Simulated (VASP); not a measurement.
As:

```
As
1.0
     1.88080    1.08588    3.51406
    -1.88080    1.08588    3.51406
     0.00000   -2.17176    3.51406
As
2
Direct
  0.22600 0.22600 0.22600
  0.77400 0.77400 0.77400
```

```yaml
Program: VASP 6.6.1
Task: relaxation of cell and atoms
Functional: revPBE
Dispersion: D3(BJ)
Potentials_or_basis: VASP PAW PBE potentials, release 64 (As)
Cutoff: 600 eV
k_mesh: 9 × 9 × 9
Occupations: fermi-dirac, width 0.05 eV
Spin: no spin polarisation
```

At the start: pressure -1.0 GPa; volume 21.53 Å³/atom.

Q: Where does the relaxation end?

A: Over 13 steps the energy falls by 25.4 meV/atom and the volume is 20.14 Å³/atom (-6.5 %); space group R-3m (No. 166, to 0.05 Å).

Step by step:
| step | energy change (eV) | largest force (eV/Å) | pressure (GPa) | volume (Å³) |
| --- | --- | --- | --- | --- |
| 1 | 0.0000 | 0.5065 | -1.03 | 43.06 |
| 2 | -0.0241 | 0.2077 | -0.88 | 42.21 |
| 3 | -0.0353 | 0.1035 | -0.61 | 41.12 |
| 4 | -0.0456 | 0.0347 | 0.83 | 40.19 |
| 5 | -0.0462 | 0.0746 | 1.28 | 39.92 |
| 6 | -0.0506 | 0.0068 | 0.06 | 40.21 |
| 7 | -0.0507 | 0.0017 | 0.20 | 40.17 |
| 8 | -0.0507 | 0.0002 | 0.19 | 40.18 |
| 9 | -0.0508 | 0.0145 | 0.00 | 40.29 |
| 10 | -0.0508 | 0.0150 | 0.00 | 40.29 |
| 11 | -0.0508 | 0.0164 | -0.03 | 40.30 |
| 12 | -0.0508 | 0.0152 | -0.03 | 40.30 |
| 13 | -0.0508 | 0.0011 | 0.06 | 40.27 |

Final structure:
```yaml
crystal:
  lattice:
    - [1.88184, 1.08648, 3.28281]
    - [-1.88184, 1.08648, 3.28281]
    - [0.00000, -2.17296, 3.28281]
  atoms:
    - { symbol: As, position: [0.23225, 0.23225, 0.23225] }
    - { symbol: As, position: [0.76775, 0.76775, 0.76775] }
```

Caveat: the PAW data sets were made with another functional, which shifts forces and pressure a little; pairwise dispersion overbinds metals, which lowers pressure and volume.

The revPBE+D3(BJ) cell relaxation behind this (2 atoms in its input) needed 2.4 min (wall time) on one MPI rank of Intel Xeon Platinum 8488C (Sapphire Rapids). The command was `mpirun -np 1 vasp_std > vasp.out`. The host was shared with other jobs.
